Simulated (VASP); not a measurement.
Input of a VASP 6.6.1 run:

The input INCAR:

```
SYSTEM = InSe
PREC     = Accurate       ! precision mode
ENCUT    = 400            ! plane-wave cutoff, eV
EDIFF    = 1E-6           ! SCF threshold, eV
ISMEAR   = 0              ! smearing method
SIGMA    = 0.04           ! smearing width, eV
LREAL    = .False.        ! projectors in reciprocal space
LASPH    = .True.         ! aspherical terms in the spheres
NELM     = 120            ! most SCF steps
ALGO     = Normal         ! electronic algorithm
ISIF     = 2              ! what is computed and relaxed
LWAVE    = .False.        ! write WAVECAR
LCHARG   = .False.        ! write CHGCAR
LDIPOL   = .True.       
IDIPOL   = 3            
DIPOL    = 0.5 0.5 0.340
GGA      = PS             ! functional
IVDW     = 13             ! dispersion correction
NBANDS   = 27             ! bands
GGA_COMPAT= .False.      
NELMDL   = -8
```

KPOINTS

```
Automatic mesh
0
Gamma
  12 12 1
  0 0 0
```

Contents of POSCAR:

```
InSe
1.0
    4.0216635923      0.0000000000      0.0000000000
   -2.0108317962      3.4828628364      0.0000000000
    0.0000000000      0.0000000000     30.5800000000
Se In
2 2
Direct
    0.6666666667      0.3333333333      0.2535782180
    0.6666666667      0.3333333333      0.4266967479
    0.3333333333      0.6666666667      0.2948822527
    0.3333333333      0.6666666667      0.3852901347
```

Potentials or basis: VASP PAW PBE potentials, release 64 (Se, In_d).

The run is started by

```console
$ cat potpaw_PBE.64/Se/POTCAR potpaw_PBE.64/In_d/POTCAR > POTCAR
$ mpirun -np 1 vasp_std > vasp.out
```

(1) Predict the largest force.

(2) What does it give for the dispersion energy per atom?

(3) Predict the band gap on the k mesh.

Answers

(1) 0.024 eV/Å.

(2) -0.133 eV.

(3) 1.51 eV (least direct gap 1.59 eV).

Caveat: the PAW data sets were made with another functional, which shifts forces and pressure a little; spin-orbit coupling is left out, which moves the levels of the heavy elements.

Time and hardware: the PBEsol+D4 single point behind this (4 atoms in its input) took 4.9 min of wall time on one MPI rank of Intel Xeon 8481C. The host was shared with other jobs.
